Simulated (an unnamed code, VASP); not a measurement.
# TiTe: VASP beside the unnamed code

```xyz
2
Lattice="3.6311 0.0000 0.0000 0.0000 3.6311 0.0000 0.0000 0.0000 3.6311" Properties=species:S:1:pos:R:3 pbc="T T T"
Ti    0.0000    0.0000    0.0000
Te    1.8155    1.8155    1.8155
```

Alike in both runs: task relaxation of cell and atoms; functional PBE-based screened hybrid; k mesh 4 × 4 × 4; occupations fermi-dirac, width 0.05 eV; no spin polarisation.

```csv
,VASP,unnamed code
version,VASP 6.6.1,unnamed code
potentials or method,"VASP PAW PBE potentials, release 64 (Ti_sv, Te)",unnamed-code PAW
plane-wave cutoff (eV),600,420
valence electrons in the cell,18,28
```

The unnamed code gave:

```
gap on the k mesh at the Fermi level, each at its own relaxed structure (eV) : none
relaxed volume (Å³/atom)                                                     : 19.63
relaxed cell length with the largest relative difference (Å)                 : 3.399
```

Q: Which values does VASP return?

A: gap on the k mesh at the Fermi level, each at its own relaxed structure (eV): none; relaxed volume (Å³/atom): 19.60; relaxed cell length with the largest relative difference (Å): 3.397.

VASP's potentials were made for PBE, not for PBE-based screened hybrid. A gap of «none» marks a metal or a gap that the smearing closes. VASP's potentials hold 18 valence electrons a cell and the unnamed code's 28, so a difference there can come from the potentials and not from the codes.

The k mesh is coarse, so the values compare programs but aren't converged. Spin-orbit coupling is off throughout. Noted on VASP's run: the volume moved by over 15 %. Noted on the unnamed code's run: the volume moved by over 15 %; the plane-wave basis is chosen anew once the cell has moved, so the energies of steps on either side of that aren't comparable.

Cost of the runs:

- unnamed code: 57 s of wall time on 2 threads of an Arm Neoverse V1, started by `dft run input.yaml --threads 2 --pin off --max-ram 5632MiB --backend cpu --events-out ev --progress --plain --runs-dir out`.

Each time is that of a single run on a shared host, so it is rough. The unnamed code's time covers its whole relaxation, of 6 steps. The unnamed code was a development build.
